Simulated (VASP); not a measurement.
A run of VASP 6.6.1 is set up as follows.

INCAR

```
PREC = Accurate
ENCUT = 500
EDIFF = 1E-7
ISMEAR = 0
SIGMA = 0.1
LREAL = F
LASPH = T
NELM = 120
ALGO = Normal
ISIF = 4
LWAVE = F
LCHARG = F
GGA = PE
IVDW = 12
IBRION = 2
NSW = 50
EDIFFG = -0.01
GGA_COMPAT = F
NELMIN = 4
```

The input KPOINTS:

```
Automatic mesh
0
Gamma
  15 15 4
```

File POSCAR:

```
Hg
1.0
    3.4452344568      0.0000000000      0.0000000000
   -1.7226172284      2.9836605616      0.0000000000
    0.0000000000      0.0000000000     10.9300602901
Hg
4
Direct
    0.0000000000      0.0000000000      0.0000000000
    0.3333333333      0.6666666667      0.2500000000
    0.0000000000      0.0000000000      0.5000000000
    0.6666666667      0.3333333333      0.7500000000
```

Potentials or basis: VASP PAW PBE potentials, release 64 (Hg).

Command:

```sh
$ cat potpaw_PBE.64/Hg/POTCAR > POTCAR
$ mpirun -np 1 vasp_std > vasp.out
```

Problem. What does it give for the dispersion energy per atom?

Solution. -0.373 eV.

Problem. Estimate the band gap on the k mesh.

Solution. Zero (bands 24 and 25 overlap by 0.44 eV).

Final structure:
```yaml
crystal:
  lattice:
    - [3.44523, 0.00000, 0.00000]
    - [-1.72262, 2.98366, 0.00000]
    - [0.00000, 0.00000, 10.93006]
  atoms:
    - { symbol: Hg, position: [0.00000, 0.00000, 0.00000] }
    - { symbol: Hg, position: [0.33333, 0.66667, 0.25000] }
    - { symbol: Hg, position: [0.00000, 0.00000, 0.50000] }
    - { symbol: Hg, position: [0.66667, 0.33333, 0.75000] }
```

Caveat: spin-orbit coupling is left out, which moves the levels of the heavy elements.

Cost: the PBE+D3(BJ) cell relaxation behind this (4 atoms in its input) took 4.4 min (wall time) on one MPI rank of virtual AMD Turin. The host was shared with other jobs, which can slow a run.
